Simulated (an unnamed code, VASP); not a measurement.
Two plane-wave programs on InSb

```xyz
2
Lattice="0.0000 3.2467 3.3113 3.2467 0.0000 3.3113 3.2467 3.2467 0.0000" Properties=species:S:1:pos:R:3 pbc="T T T"
In    0.0000    0.0000    0.0000
Sb    1.6234    1.6234    1.6557
```

Change from the starting cell: epitaxial_xy strain -1.0%.

Alike in both runs: task single point; functional HSE06; k mesh 4 × 4 × 4; occupations fermi-dirac, width 0.02 eV; no spin polarisation.

|  | VASP | unnamed code |
| --- | --- | --- |
| version | VASP 6.6.1 | unnamed code |
| potentials or method | VASP PAW PBE potentials, release 64 (In_d, Sb) | plane waves, PAW |
| plane-wave cutoff (eV) | 520 | 420 |
| valence electrons in the cell | 18 | 28 |

```csv
,VASP,unnamed code,unnamed code less VASP
pressure (GPa),-0.2,0.3,+0.49
"traceless stress, the component that is largest in VASP (GPa)",-0.47,-0.46,+0.010
```

VASP's potentials hold 18 valence electrons a cell and the unnamed code's 28, so a difference there can come from the potentials and not from the codes. The unnamed code's warnings: stress exchange threshold loose, stress scf threshold loose.

Neither program's run includes spin-orbit coupling.

Time and hardware:

- unnamed code: 64 s of wall time on 2 threads of an Arm Neoverse N1, started by `dft run input.yaml --threads 2 --pin off --max-ram 2211MiB --backend cpu --events-out ev --progress --plain --runs-dir out`.

Each time is that of a single run on a shared host, so it is rough. A time includes anything else that the run computed. The unnamed code was a development build. These times show the scale of the cost.
